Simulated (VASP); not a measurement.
Wanted: the native input for a VASP 6.6.1 run.

```
Task                   : single point
Functional             : PBEsol
Potentials or basis    : VASP PAW PBE potentials, release 64 (Ca_sv, Cd, F)
Cutoff                 : 520 eV
k mesh                 : 2 × 4 × 4
Occupations            : fermi-dirac, width 0.05 eV
Spin                   : no spin polarisation
Dipole correction      : no
Further INCAR settings : ALGO = Normal; EDIFF = 1e-06; NBANDS = 62
```

The structure of CaCdF4 lies in POSCAR:

```
CaCdF4
1.0
    7.6425200544      0.0005358376     -0.0012401034
    0.0002565583      3.8228809671      0.0001251032
   -0.0008726764      0.0001837950      5.4042014777
Ca Cd F
2 2 8
Direct
    0.0055620041     -0.0047391168      0.0079083231
    0.5055645185     -0.0047142197      0.0079116343
    0.2555641197      0.4952815077      0.5079047061
    0.7555636539      0.4952931060      0.5079141270
    0.2555176613     -0.0047232102      0.7577297085
    0.0055891111      0.4952570890      0.2580125268
    0.2556021488     -0.0047210529      0.2579978306
    0.0055333953      0.4952754263      0.7578576691
    0.7555201086     -0.0047275065      0.7577587367
    0.5055882208      0.4952699205      0.2580279270
    0.7556091034     -0.0047293232      0.2580233081
    0.5055377790      0.4952885479      0.7578702037
```

The input as run:

INCAR

```
SYSTEM = CaCdF4
PREC = Accurate ; ENCUT = 520
EDIFF = 1E-6 ; ISMEAR = -1
SIGMA = 0.05 ; LREAL = .False.
LASPH = .True. ; NELM = 60
ALGO = Normal ; ISIF = 2
LWAVE = .False. ; LCHARG = .False.
GGA = PS ; NBANDS = 62
```

KPOINTS

```
Automatic mesh
0
Gamma
  2 4 4
  0 0 0
```

Potentials or basis: VASP PAW PBE potentials, release 64 (Ca_sv, Cd, F).

Launch:

```sh
$ cat potpaw_PBE.64/Ca_sv/POTCAR potpaw_PBE.64/Cd/POTCAR potpaw_PBE.64/F/POTCAR > POTCAR
$ mpirun -np 1 vasp_std > vasp.out
```

Results of the run:

```json
{"Pressure": "0.5 GPa", "Largest force": "0.018 eV/Å", "Band gap on the k mesh": "4.12 eV"}
```

Caveat: the PAW data sets were made with another functional, which shifts forces and pressure a little.

It took 5.8 min on 1 thread of AMD EPYC 7571, on a shared host, peak memory 0.3 GiB.
